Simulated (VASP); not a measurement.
Input of a VASP 6.6.1 run:

INCAR

```
PREC = Accurate ; ENCUT = 500
EDIFF = 1E-6 ; ISMEAR = 0
SIGMA = 0.1 ; LREAL = False
LASPH = True ; NELM = 120
ALGO = Normal ; ISIF = 2
LWAVE = False ; LCHARG = True
GGA = PE ; LELF = True
LVHAR = True ; NBANDS = 29
GGA_COMPAT = False
```

File KPOINTS:

```
Automatic mesh
0
Gamma
  6 6 6
```

Contents of POSCAR:

```
Al2Si3
1.0
    2.8899391182      1.6685071278      5.2601231790
   -2.8899391182      1.6685071278      5.2601231790
    0.0000000000     -3.3370142557      5.2601231790
Al Si
4 6
Direct
    0.8521800000      0.8521800000      0.8521800000
    0.6478200000      0.6478200000      0.6478200000
    0.1478200000      0.1478200000      0.1478200000
    0.3521800000      0.3521800000      0.3521800000
    0.0562500000      0.4437500000      0.7500000000
    0.7500000000      0.0562500000      0.4437500000
    0.4437500000      0.7500000000      0.0562500000
    0.9437500000      0.5562500000      0.2500000000
    0.2500000000      0.9437500000      0.5562500000
    0.5562500000      0.2500000000      0.9437500000
```

Potentials or basis: VASP PAW PBE potentials, release 64 (Al, Si).

Launch:

```bash
$ cat potpaw_PBE.64/Al/POTCAR potpaw_PBE.64/Si/POTCAR > POTCAR
$ mpirun -np 1 vasp_std > vasp.out
```

Problem. Estimate the largest force.

Solution. 0.510 eV/Å.

Problem. What does it give for the band gap on the k mesh?

Solution. Zero (bands 18 and 19 overlap by 1.78 eV).

Problem. Estimate the pressure.

Solution. 35.2 GPa.

Forces in eV/Å, atoms in the order of the input:
```
Al   0.000  0.000 -0.510
Al   0.000  0.000  0.510
Al   0.000  0.000  0.510
Al   0.000  0.000 -0.510
Si  -0.311  0.000  0.000
Si   0.155 -0.269  0.000
Si   0.155  0.269  0.000
Si   0.311  0.000  0.000
Si  -0.155  0.269  0.000
Si  -0.155 -0.269  0.000
```

Caveat: the stress differs along the axes, from 28 to 39 GPa.

Run time: the PBE single point behind this (10 atoms in its input) took 3.4 min of wall time on one MPI rank of Intel Xeon 8481C. The host was shared with other jobs.
